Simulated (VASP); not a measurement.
Here is a VASP 6.6.1 calculation.

File INCAR:

```
PREC     = Accurate       # precision mode
ENCUT    = 500            # plane-wave cutoff, eV
EDIFF    = 1E-6           # SCF threshold, eV
ISMEAR   = 0              # smearing method
SIGMA    = 0.2            # smearing width, eV
LREAL    = False          # projectors in reciprocal space
LASPH    = True           # aspherical terms in the spheres
NELM     = 120            # most SCF steps
ALGO     = Normal         # electronic algorithm
ISIF     = 2              # what is computed and relaxed
LWAVE    = False          # write WAVECAR
LCHARG   = False          # write CHGCAR
GGA      = PE             # functional
NBANDS   = 27             # bands
GGA_COMPAT= False
```

Contents of KPOINTS:

```
Automatic mesh
0
Gamma
  3 3 3
```

Contents of POSCAR:

```
Te4W
1.0
    5.7983347975      0.0000000000      0.0000000000
    0.0000000000      5.7983347975      0.0000000000
    0.0000000000      0.0000000000      5.7983347975
Te W
4 1
Direct
    0.2513382611      0.2513382611      0.2513382611
    0.7486617389      0.7486617389      0.2513382611
    0.2513382611      0.7486617389      0.7486617389
    0.7486617389      0.2513382611      0.7486617389
    0.0000000000      0.0000000000      0.0000000000
```

Potentials or basis: VASP PAW PBE potentials, release 64 (Te, W_sv).

Launch:

```bash
$ cat potpaw_PBE.64/Te/POTCAR potpaw_PBE.64/W_sv/POTCAR > POTCAR
$ mpirun -np 1 vasp_std > vasp.out
```

**Question.** Predict the band gap on the k mesh.

**Answer.** Zero (bands 19 and 20 overlap by 0.46 eV).

**Question.** Estimate the pressure.

**Answer.** -0.1 GPa.

Forces in eV/Å, atoms in the order of the input:
```
Te  -0.023 -0.023 -0.023
Te   0.023  0.023 -0.023
Te  -0.023  0.023  0.023
Te   0.023 -0.023  0.023
W    0.000  0.000  0.000
```

Caveat: the k points lie up to 0.36 Å⁻¹ apart; spin-orbit coupling is left out, which moves the levels of the heavy elements.

The PBE single point behind this (5 atoms in its input) took 52 s of wall time on one MPI rank of Intel Xeon 8481C. The host was shared with other jobs, which can slow a run.
